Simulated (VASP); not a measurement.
GaP:

```xyz
2
Lattice="0.0683 2.7254 2.7254 2.7254 0.0683 2.7254 2.7937 2.7937 0.0000" Properties=species:S:1:pos:R:3 pbc="T T T"
Ga    0.0000    0.0000    0.0181
P     1.3968    1.3968    1.3446
```

This cell differs from its parent crystal: shear xy strain +5.0%.

Base run:

| Property | Result |
| --- | --- |
| Program | VASP 6.6.1 |
| Functional | PBE |
| Potentials or basis | VASP PAW PBE potentials, release 64 (Ga_d, P) |
| Cutoff | 520 eV |
| k mesh | 8 × 8 × 8 |
| Occupations | fermi-dirac, width 0.02 eV |
| Spin | no spin polarisation |

Its results: band gap on the k mesh 1.13 eV, indirect (least direct gap 1.53 eV); pressure 2.5 GPa; largest force 0.026 eV/Å.

Problem. The run is repeated on the same cell with these changes: k mesh from 8 × 8 × 8 to 4 × 4 × 4; occupations from fermi-dirac, width 0.02 eV to gaussian, width 0.01 eV. What comes out?

Solution. Band gap on the k mesh 1.10 eV, indirect (least direct gap 1.52 eV); pressure 3.0 GPa; largest force 0.009 eV/Å.

Caveats: some runs use coarse meshes.

A k mesh can miss the band edges.

Run times: of two timed runs behind this (PBE single point; inputs of 2 atoms), the shorter needed 9.7 s of wall time and the longer 27 s, on one MPI rank of Intel Xeon 6975P-C (Granite Rapids) or Intel Xeon Platinum 8559C (Emerald Rapids). Launch command: `mpirun -np 1 vasp_std > vasp.out`. The hosts were shared with other jobs.
